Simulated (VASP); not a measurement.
A run of VASP 6.6.1:

INCAR

```
ALGO = Normal
EDIFF = 1E-6
EDIFFG = -0.05
ENCUT = 600
IBRION = 2
ISIF = 3
ISMEAR = 0
LASPH = True
LCHARG = False
LREAL = False
LWAVE = False
NELM = 60
NSW = 100
PREC = Accurate
SIGMA = 0.1
```

The input KPOINTS:

```
k-points
0
Gamma
  6 6 6
```

File POSCAR:

```
LiNbO3
1.0
    2.5770834800      1.4878798400      4.6625706200
   -2.5770834800      1.4878798400      4.6625706200
    0.0000000000     -2.9757596800      4.6625706200
Li Nb O
2 2 6
Direct
    0.7054734700      0.7054734700      0.7054734700
    0.2054734700      0.2054734700      0.2054734700
    0.9875072800      0.9875072800      0.9875072800
    0.4875072800      0.4875072800      0.4875072800
    0.8824795800      0.2700917500      0.6208967100
    0.6208967100      0.8824795800      0.2700917500
    0.2700917500      0.6208967100      0.8824795800
    0.7700917500      0.3824795800      0.1208967100
    0.3824795800      0.1208967100      0.7700917500
    0.1208967100      0.7700917500      0.3824795800
```

Potentials or basis: VASP PAW LDA potentials, release 64 (Li_sv, Nb_sv, O).

Run with:

```sh
$ cat potpaw_LDA.64/Li_sv/POTCAR potpaw_LDA.64/Nb_sv/POTCAR potpaw_LDA.64/O/POTCAR > POTCAR
$ mpirun -np 1 vasp_std > vasp.out
```

Hardware: 1 thread of Oxide Virtual Turin-like Processor, with other jobs on the host.

Task: How long does it take, and how much memory?

Result: It took 32 min on 1 thread of Oxide Virtual Turin-like Processor, on a shared host, peak memory 0.33 GiB. Counts: scf iterations 63, k points 32, ion steps 7.
